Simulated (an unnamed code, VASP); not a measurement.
## AlIn2N3: VASP beside the unnamed code

```
Al In N
1.0
     5.14810    2.96287    5.50004
     5.14810   -2.96287   -5.50004
    -5.14810    8.88862   -5.50004
Al In N
8 16 24
Direct
  0.82668 0.00539 0.83207
  0.07668 0.50539 0.58207
  0.32668 0.00539 0.33207
  0.57668 0.50539 0.08207
  0.54293 0.25539 0.79832
  0.04293 0.25539 0.29832
  0.79293 0.75539 0.54832
  0.29293 0.75539 0.04832
  0.74542 0.16829 0.59000
  0.49541 0.66829 0.84000
  0.24541 0.16829 0.09000
  0.99541 0.66829 0.34000
  0.17171 0.34459 0.84000
  0.42171 0.84459 0.59000
  0.67171 0.34459 0.34000
  0.92171 0.84459 0.09000
  0.87315 0.59459 0.79144
  0.12315 0.09459 0.54144
  0.37315 0.59459 0.29144
  0.62315 0.09459 0.04144
  0.19686 0.91829 0.79144
  0.44686 0.41829 0.54144
  0.69686 0.91829 0.29144
  0.94686 0.41829 0.04144
  0.33834 0.95809 0.99462
  0.58834 0.45809 0.74462
  0.83834 0.95809 0.49462
  0.08834 0.45809 0.24462
  0.03653 0.65627 0.99462
  0.28653 0.15627 0.74462
  0.53653 0.65627 0.49462
  0.78653 0.15627 0.24462
  0.97947 0.40627 0.68756
  0.72947 0.90627 0.93756
  0.47947 0.40627 0.18757
  0.22948 0.90627 0.43756
  0.03129 0.20809 0.93756
  0.28129 0.70809 0.68756
  0.53129 0.20809 0.43756
  0.78129 0.70809 0.18757
  0.64999 0.33137 0.98136
  0.14999 0.33137 0.48136
  0.89999 0.83137 0.73136
  0.39999 0.83137 0.23136
  0.64364 0.08137 0.72501
  0.39364 0.58137 0.97501
  0.14364 0.08137 0.22501
  0.89364 0.58137 0.47501
```

Alike in both runs: task single point; functional PBE; k mesh 2 × 2 × 2; occupations gaussian, width 0.05 eV; no spin polarisation.

|  | VASP | unnamed code |
| --- | --- | --- |
| version | VASP 6.6.1 | unnamed code |
| potentials or method | VASP PAW PBE potentials, release 64 (Al, In_d, N) | scalar-relativistic, plane waves, PAW |
| plane-wave cutoff (eV) | 520 | 420 |
| valence electrons in the cell | 352 | 352 |

|  | VASP | unnamed code | unnamed code less VASP |
| --- | --- | --- | --- |
| gap on the k mesh at the Fermi level (eV) | 0.88 | 0.88 | +0.003 |
| rms of the force components (eV/Å) | 0.003 | 0.016 | +0.0133 |

Atom by atom the forces differ by 0.015 eV/Å (rms over components). The unnamed code's warnings: structure snapped to symmetry.

The k mesh is coarse, so the values compare programs but aren't converged.

Run times:

|  | VASP | unnamed code |
| --- | --- | --- |
| wall time | not given | 16 s |
| run on | 1 MPI rank | 4 threads |
| processor | AMD EPYC 7R13 (Zen 3) | AMD EPYC 7R43 (Zen 3) |
| GPUs | 1 NVIDIA H100 GPU | none |
| launch command | `mpirun -np 1 vasp_std > vasp.out` | `dft run input.yaml --threads 4 --pin off --max-ram 10240MiB --backend cpu --events-out ev --progress --plain --runs-dir out` |

Each time is that of a single run on a shared host, so it is rough. A time includes anything else that the run computed. The unnamed code was a development build.
